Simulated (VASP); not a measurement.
# Se (P3_121) in VASP: settings compared

Aim: see how the results for Se move with the level of theory and the settings. Levels: LDA, r2SCAN. Tasks: single point.

All numbers are computed with VASP 6.6.1; they aren't measurements. Logs are shortened: lines on timing, memory, paths and dates and some standing lists are left out, and cuts for length are marked.

## Step 1: The cell of the first run

It takes space group P3_121 (No. 152, trigonal). The conventional cell has a = 4.452 Å, b = 4.452 Å, c = 5.051 Å, α = 90.00°, β = 90.00°, γ = 120.00°. Within 3.2 Å of Se (site symmetry 2) lie 2 Se at 2.42 Å.

## Step 2: Single point, LDA

INCAR

```
  ALGO = Normal
  EDIFF = 1E-6
  ENCUT = 520
  ISIF = 2
  ISMEAR = -1
  LASPH = True
  LCHARG = True
  LELF = True
  LREAL = False
  LVHAR = True
  LWAVE = False
  NBANDS = 16
  NELM = 100
  PREC = Accurate
  SIGMA = 0.05
```

KPOINTS

```
k-points
0
Gamma
  7 7 6
```

POSCAR

```
Se
1.0
    4.4518335053      0.0000000000      0.0000000000
   -2.2259167526      3.8554009090      0.0000000000
    0.0000000000      0.0000000000      5.0507540772
Se
3
Direct
    0.7746000000      0.7746000000      0.0000000000
    0.0000000000      0.2254000000      0.6666666667
    0.2254000000      0.0000000000      0.3333333333
```

Potentials or basis: VASP PAW LDA potentials, release 64 (Se).

Started as:

```sh
cat potpaw_LDA.64/Se/POTCAR > POTCAR
mpirun -np 1 vasp_std > vasp.out
```

OUTCAR:

```text
EDIFF = 1E-6
   ENCUT = 520
   ISIF = 2
   ISMEAR = -1
   LASPH = True
   LREAL = False
   NELM = 100
   PREC = Accurate

 ion  position               nearest neighbor table
   1  0.775  0.775  0.000-   2 2.42   3 2.42
   2  0.000  0.225  0.667-   1 2.42   3 2.42
   3  0.225  0.000  0.333-   1 2.42   2 2.42

  LATTYP: Found a hexagonal cell.
 ALAT       =     4.4518335053
 C/A-ratio  =     1.1345334616

  Lattice vectors:

 A1 = (   4.4518335053,   0.0000000000,   0.0000000000)
 A2 = (  -2.2259167526,   3.8554009090,   0.0000000000)
 A3 = (   0.0000000000,   0.0000000000,   5.0507540772)

Analysis of symmetry for initial positions (statically):
=====================================================================
 Subroutine PRICEL returns:
 Original cell was already a primitive cell.

 Routine SETGRP: Setting up the symmetry group for a
 hexagonal supercell.

 Subroutine GETGRP returns: Found  6 space group operations
 (whereof  2 operations were pure point group operations)
 out of a pool of 24 trial point group operations.

The static configuration has the point symmetry C_2 .
 The point group associated with its full space group is D_3 .

Analysis of symmetry for dynamics (positions and initial velocities):
=====================================================================
 Subroutine PRICEL returns:
 Original cell was already a primitive cell.

 Routine SETGRP: Setting up the symmetry group for a
 hexagonal supercell.

 Subroutine GETGRP returns: Found  6 space group operations
 (whereof  2 operations were pure point group operations)
 out of a pool of 24 trial point group operations.

The dynamic configuration has the point symmetry C_2 .
 The point group associated with its full space group is D_3 .

 Subroutine INISYM returns: Found  6 space group operations
 (whereof  2 operations are pure point group operations),
 and found     1 'primitive' translations

----------------------------------------------------------------------------------------

                                     Primitive cell

  volume of cell :      86.6891

  direct lattice vectors                    reciprocal lattice vectors
     4.451833505  0.000000000  0.000000000     0.224626550  0.129688199  0.000000000
    -2.225916753  3.855400909  0.000000000     0.000000000  0.259376398  0.000000000
     0.000000000  0.000000000  5.050754077     0.000000000  0.000000000  0.197990238

[... 84 lines left out ...]
   NELM   =    100;   NELMIN=  2; NELMDL= -5     # of ELM steps
   EDIFF  = 0.1E-05   stopping-criterion for ELM
   LREAL  =      F    real-space projection
   EDIFFG = 0.1E-04   stopping-criterion for IOM
   NSW    =      0    number of steps for IOM
   IBRION =     -1    ionic relax: 0-MD 1-quasi-New 2-CG
   NFREE  =      0    steps in history (QN), initial steepest desc. (CG)
   ISIF   =      2    stress and relaxation
   ISYM   =      2    0-nonsym 1-usesym 2-fastsym
   POTIM  = 0.5000    time-step for ionic-motion
   TEBEG  =    0.0;   TEEND  =   0.0 temperature during run
   PSTRESS=    0.0 pullay stress
   NELECT =      18.0000    total number of electrons
   NUPDOWN=      -1.0000    fix difference up-down
   EMIN   =  10.00;   EMAX   =-10.00  energy-range for DOS
   EFERMI =   0.00;   METHOD = LEGACY
   ISMEAR =    -1;   SIGMA  =   0.05  broadening in eV -4-tet -1-fermi 0-gaus
   EFERMI_NEDOS =   21; number of points for ismear=-14 and -15
   IALGO  =     38    algorithm
   IMIX   =      4    mixing-type and parameters
     AMIX     =   0.40;   BMIX     =  1.00
     AMIX_MAG =   1.60;   BMIX_MAG =  1.00
  volume/ion in A,a.u.               =      28.90       195.00
  Fermi-wavevector in a.u.,A,eV,Ry     =   0.969417  1.831933 12.786346  0.939770
  Thomas-Fermi vector in A             =   2.099468
   LORBIT       =      0    0 simple, 1 ext, 2 COOP (PROOUT), +10 PAW based schemes
   GGA     = CA    functional components
   LHFCALC =     F    Hartree Fock is set to
   AEXX    =    0.0000 exact exchange contribution
   IVDW    =     0    specifies the selected vdW correction
   LEPSILON=     F    determine dielectric tensor
   LRPA    =     F    only Hartree local field effects (RPA)
 non-spin polarized calculation
  energy-cutoff  :      520.00
  volume of cell :       86.69
 maximum number of plane-waves:      2353
 NGX is ok and might be reduce to    36

 number of electron      18.0000000 magnetization

 Free energy of the ion-electron system (eV)
  ---------------------------------------------------
  ext. energy  EPLUGINS =         0.00000000
  ---------------------------------------------------
  free energy    TOTEN  =       -12.24574546 eV

  energy without entropy =      -12.24574414  energy(sigma->0) =      -12.24574480

 E-fermi :   2.5838     XC(G=0):  -8.9463

 val. band max:        2.0496712793   @ k =   0.4286   0.1429   0.5000
 cond. band min:       3.1179853019   @ k =   0.2857   0.2857   0.5000
 fundamental gap:      1.0683140225
 Fermi energy:         2.5838204057

 k-point     1 :       0.0000    0.0000    0.0000
  band No.  band energies     occupation
      1     -13.3410      2.00000
      2      -9.5484      2.00000
      3      -9.5484      2.00000
      4      -1.6120      2.00000
      5      -1.6120      2.00000
      6      -1.4517      2.00000
[... 433 lines left out ...]
      3      -8.3445      2.00000
      4      -2.7926      2.00000
      5      -2.1114      2.00000
      6      -1.3177      2.00000
[... 8 lines left out ...]
     15       9.4877      0.00000
     16      10.0556      0.00000

 [... further k-points ...]

------------------------ aborting loop because EDIFF is reached ----------------------------------------

  FORCE on cell =-STRESS in cart. coord.  units (eV):
  Direction    XX          YY          ZZ          XY          YZ          ZX
  --------------------------------------------------------------------------------------
  -------------------------------------------------------------------------------------
  Total       -2.0623495     -2.0623495     -2.2211234     -0.0000000      0.0000000     -0.0000000
  in kB      -38.1160752    -38.1160752    -41.0505122     -0.0000000      0.0000000     -0.0000000
  external PRESSURE =     -39.0942209 kB  Pullay stress =       0.0000000 kB

 VOLUME and BASIS-vectors are now :
 -----------------------------------------------------------------------------
  energy-cutoff  :      520.00
  volume of cell :       86.69
      direct lattice vectors                 reciprocal lattice vectors
     4.451833505  0.000000000  0.000000000     0.224626550  0.129688199  0.000000000
    -2.225916753  3.855400909  0.000000000     0.000000000  0.259376398  0.000000000
     0.000000000  0.000000000  5.050754077     0.000000000  0.000000000  0.197990238

 POSITION                                       TOTAL-FORCE (eV/Angst)
 -----------------------------------------------------------------------------------
      1.72420      2.98639      0.00000         0.147895      0.256161     -0.000000
     -0.50172      0.86901      3.36717         0.147895     -0.256161     -0.000000
      1.00344      0.00000      1.68358        -0.295789     -0.000000      0.000000
 -----------------------------------------------------------------------------------
    total drift:                                0.000000      0.000001     -0.000000

  FREE ENERGIE OF THE ION-ELECTRON SYSTEM (eV)
  ---------------------------------------------------
  free  energy   TOTEN  =       -12.2457454634 eV

  energy  without entropy=      -12.2457441417  energy(sigma->0) =      -12.24574480
```

It took 17 s on 1 thread of Intel Xeon 6975P-C (Granite Rapids), shared host; peak memory 0.19 GiB.

Results:

```yaml
Free_energy: -12.2457 eV
Pressure: -3.9 GPa
Largest_force: 0.296 eV/Å
Band_gap_on_the_k_mesh: 1.07 eV (least direct gap 1.32 eV)
```

Forces in eV/Å, atoms in the order of the input:
```
Se   0.148  0.256  0.000
Se   0.148 -0.256  0.000
Se  -0.296  0.000  0.000
```

Stress tensor (GPa, compression positive):
```
-3.81  0.00  0.00
 0.00 -3.81  0.00
 0.00  0.00 -4.11
```

Levels at points of the mesh, in eV from the valence-band top:
```csv
k point,band 7,band 8,band 9,band 10,band 11,band 12
"(0.00, 0.00, 0.00)",-1.81,-1.81,-0.31,1.73,1.73,2.08
"(0.00, 0.00, 0.50)",-1.37,-1.37,-0.97,1.13,1.13,1.22
```

Caveat: the cell stands under tension.

## Step 3: Single point, r2SCAN

This run uses another cell than the first one, of 27.26 Å³/atom.

POSCAR

```
Se
1.0
    4.3662000000      0.0000000000      0.0000000000
   -2.1831000000      3.7812401180      0.0000000000
    0.0000000000      0.0000000000      4.9536000000
Se
3
Direct
    0.7746000000      0.7746000000      0.0000000000
    0.0000000000      0.2254000000      0.6666666667
    0.2254000000      0.0000000000      0.3333333333
```

INCAR.step1

```
PREC     = Accurate       # precision mode
ENCUT    = 520            # plane-wave cutoff, eV
ISMEAR   = -1             # smearing method
SIGMA    = 0.05           # smearing width, eV
LREAL    = False          # projectors in reciprocal space
LASPH    = True           # aspherical terms in the spheres
NELM     = 100            # most SCF steps
NBANDS   = 16             # bands
GGA      = PE             # functional
ALGO     = Normal         # electronic algorithm
EDIFF    = 1E-4           # SCF threshold, eV
LWAVE    = True           # write WAVECAR
LCHARG   = False          # write CHGCAR
```

INCAR.step2

```
PREC     = Accurate       # precision mode
ENCUT    = 520            # plane-wave cutoff, eV
EDIFF    = 1E-7           # SCF threshold, eV
ISMEAR   = -1             # smearing method
SIGMA    = 0.05           # smearing width, eV
LREAL    = False          # projectors in reciprocal space
LASPH    = True           # aspherical terms in the spheres
NELM     = 100            # most SCF steps
ALGO     = Normal         # electronic algorithm
ISIF     = 2              # what is computed and relaxed
LWAVE    = False          # write WAVECAR
LCHARG   = False          # write CHGCAR
METAGGA  = R2SCAN         # meta-GGA
LMIXTAU  = True         
NBANDS   = 16             # bands
ISTART   = 1
```

KPOINTS

```
Automatic mesh
0
Gamma
  7 7 6
```

Potentials or basis: VASP PAW PBE potentials, release 64 (Se).

Started as:

```sh
cat potpaw_PBE.64/Se/POTCAR > POTCAR
cp INCAR.step1 INCAR
mpirun -np 1 vasp_std > vasp.out
cp INCAR.step2 INCAR
mpirun -np 1 vasp_std > vasp.out
```

OUTCAR:

```text
PREC = Accurate
   ENCUT = 520
   EDIFF = 1E-7
   ISMEAR = -1
   LREAL = False
   LASPH = True
   NELM = 100
   ISIF = 2
   METAGGA = R2SCAN
   ISTART = 1

 ion  position               nearest neighbor table
   1  0.775  0.775  0.000-   2 2.37   3 2.37
   2  0.000  0.225  0.667-   1 2.37   3 2.37
   3  0.225  0.000  0.333-   1 2.37   2 2.37

  LATTYP: Found a hexagonal cell.
 ALAT       =     4.3662000000
 C/A-ratio  =     1.1345334616

[... 649 lines left out ...]

  FORCE on cell =-STRESS in cart. coord.  units (eV):
  Direction    XX          YY          ZZ          XY          YZ          ZX
  --------------------------------------------------------------------------------------
  -------------------------------------------------------------------------------------
  Total        0.5296352      0.5296352      0.9564695      0.0000000      0.0000000      0.0000000
  in kB       10.3759676     10.3759676     18.7379845      0.0000000      0.0000000      0.0000000
  external PRESSURE =      13.1633066 kB  Pullay stress =       0.0000000 kB

 VOLUME and BASIS-vectors are now :
 -----------------------------------------------------------------------------
  energy-cutoff  :      520.00
  volume of cell :       81.78
      direct lattice vectors                 reciprocal lattice vectors
     4.366200000  0.000000000  0.000000000     0.229032110  0.132231751  0.000000000
    -2.183100000  3.781240118  0.000000000     0.000000000  0.264463501  0.000000000
     0.000000000  0.000000000  4.953600000     0.000000000  0.000000000  0.201873385

 POSITION                                       TOTAL-FORCE (eV/Angst)
 -----------------------------------------------------------------------------------
      1.69103      2.92895      0.00000        -0.028103     -0.048676     -0.000000
     -0.49207      0.85229      3.30240        -0.028103      0.048676     -0.000000
      0.98414      0.00000      1.65120         0.056206     -0.000000      0.000000
 -----------------------------------------------------------------------------------
    total drift:                               -0.000000     -0.000000     -0.000000

  FREE ENERGIE OF THE ION-ELECTRON SYSTEM (eV)
  ---------------------------------------------------
  free  energy   TOTEN  =       -42.9119617707 eV

  energy  without entropy=      -42.9119617267  energy(sigma->0) =      -42.91196175
```

OSZICAR.step1:

```text
N       E                     dE             d eps       ncg     rms          rms(c)
DAV:   1     0.820973459301E+02    0.82097E+02   -0.72552E+03  1280   0.936E+02
DAV:   2    -0.524864848033E+01   -0.87346E+02   -0.82833E+02  1664   0.154E+02
DAV:   3    -0.105123510501E+02   -0.52637E+01   -0.52449E+01  1592   0.431E+01
DAV:   4    -0.105484317886E+02   -0.36081E-01   -0.36075E-01  1680   0.422E+00
DAV:   5    -0.105486929650E+02   -0.26118E-03   -0.26117E-03  1616   0.356E-01    0.703E+00
DAV:   6    -0.104904230047E+02    0.58270E-01   -0.34796E-02  1576   0.117E+00    0.435E+00
DAV:   7    -0.104704597749E+02    0.19963E-01   -0.72006E-02  1488   0.165E+00    0.200E-01
DAV:   8    -0.104698102567E+02    0.64952E-03   -0.85474E-03  1432   0.566E-01    0.101E-01
DAV:   9    -0.104699173076E+02   -0.10705E-03   -0.28474E-04  1856   0.108E-01    0.339E-02
DAV:  10    -0.104699623461E+02   -0.45038E-04   -0.47381E-05  1080   0.474E-02
   1 F= -.10469962E+02 E0= -.10469962E+02  d E =-.373371E-06
```

Run time: 66 s. Hardware: 1 thread of Intel Xeon 6975P-C (Granite Rapids), shared host; peak memory 0.22 GiB.

What came out:

```
Free energy            : -42.9120 eV
Pressure               : 1.3 GPa
Largest force          : 0.056 eV/Å
Band gap on the k mesh : 1.45 eV (least direct gap 1.70 eV)
```

Forces on the atoms (eV/Å):
```
Se  -0.028 -0.049  0.000
Se  -0.028  0.049  0.000
Se   0.056  0.000  0.000
```

Levels at points of the mesh, in eV from the valence-band top:
| k point | band 6 | band 7 | band 8 | band 9 | band 10 | band 11 | band 12 | band 13 |
| --- | --- | --- | --- | --- | --- | --- | --- | --- |
| (0.00, 0.00, 0.00) | -3.88 | -2.15 | -2.15 | -0.47 | 2.13 | 2.13 | 2.40 | 6.79 |
| (0.00, 0.00, 0.50) | -3.53 | -1.60 | -1.60 | -1.22 | 1.46 | 1.46 | 1.46 | 6.80 |

Caveat: the PAW data sets were made with another functional, which shifts forces and pressure a little.

## Step 4: Single point, r2SCAN, non-collinear spin, zero start, spin-orbit coupling

This run uses another cell than the first one, of 27.26 Å³/atom.

POSCAR is that of step 3.

INCAR.step1

```
SYSTEM = Se
PREC = Accurate
ENCUT = 520
ISMEAR = -1
SIGMA = 0.05
LREAL = .FALSE.
LASPH = .TRUE.
NELM = 150
MAGMOM = 0 0 0 0 0 0 0 0 0
LSORBIT = .TRUE.
GGA_COMPAT = .FALSE.
NBANDS = 31
GGA = PE
ALGO = Normal
EDIFF = 1E-4
LWAVE = .TRUE.
LCHARG = .FALSE.
```

INCAR.step2

```
SYSTEM = Se
PREC = Accurate
ENCUT = 520
EDIFF = 1E-7
ISMEAR = -1
SIGMA = 0.05
LREAL = .FALSE.
LASPH = .TRUE.
NELM = 150
ALGO = Normal
ISIF = 2
LWAVE = .FALSE.
LCHARG = .FALSE.
MAGMOM = 0 0 0 0 0 0 0 0 0
LORBIT = 11
LSORBIT = .TRUE.
GGA_COMPAT = .FALSE.
LORBMOM = .TRUE.
METAGGA = R2SCAN
LMIXTAU = .TRUE.
NBANDS = 31
ISTART = 1
```

KPOINTS

```
regular mesh
0
G
  5 5 5
  0 0 0
```

Started as:

```sh
cat potpaw_PBE.64/Se/POTCAR > POTCAR
cp INCAR.step1 INCAR
mpirun -np 1 vasp_ncl > vasp.out
cp INCAR.step2 INCAR
mpirun -np 1 vasp_ncl > vasp.out
```

Wall time 4.9 min (1 thread of Intel Xeon 6975P-C (Granite Rapids), shared host); peak memory 0.48 GiB.

It converged, with:

- Free energy: -42.9763 eV
- Pressure: 1.4 GPa
- Largest force: 0.071 eV/Å
- Net moment: 0.00 μB per cell
- Valence electrons inside the program's atomic spheres: Se 3.79

Forces on the atoms (eV/Å):
```
Se  -0.035 -0.061  0.000
Se  -0.035  0.061  0.000
Se   0.071  0.000  0.000
```

Stress tensor (GPa, compression positive):
```
1.09 0.00 0.00
0.00 1.09 0.00
0.00 0.00 1.98
```

Moments on the atoms (μB; x, y, z):
```
Se  0.00 0.00 0.00
Se  0.00 0.00 0.00
Se  0.00 0.00 0.00
```

Caveat: the PAW data sets were made with another functional, which shifts forces and pressure a little.

## Step 5: Summary

| level | potentials or basis | spin | cell | k mesh | gap on the mesh (eV) | pressure (GPa) | largest force (eV/Å) |
| --- | --- | --- | --- | --- | --- | --- | --- |
| LDA | VASP PAW LDA potentials, release 64 (Se) | off | a = 4.452, b = 4.452, c = 5.051 Å, angles 90.0, 90.0, 120.0°, 3 atoms | 7 × 7 × 6 | 1.07 | -3.9 | 0.30 |
| r2SCAN | VASP PAW PBE potentials, release 64 (Se) | off | a = 4.366, b = 4.366, c = 4.954 Å, angles 90.0, 90.0, 120.0°, 3 atoms | 7 × 7 × 6 | 1.45 | 1.3 | 0.06 |
| r2SCAN | VASP PAW PBE potentials, release 64 (Se) | non-collinear, zero start, SOC | a = 4.366, b = 4.366, c = 4.954 Å, angles 90.0, 90.0, 120.0°, 3 atoms | 5 × 5 × 5 | - | 1.4 | 0.07 |

Alike in all rows: task single point; cutoff (eV) 520; smearing fermi-dirac 0.05 eV.

Caveats: the PAW data sets were made with another functional, which shifts forces and pressure a little (at least some runs); the cell stands under tension (at least some runs).

Absolute energies hang on the potentials; compare differences alone.
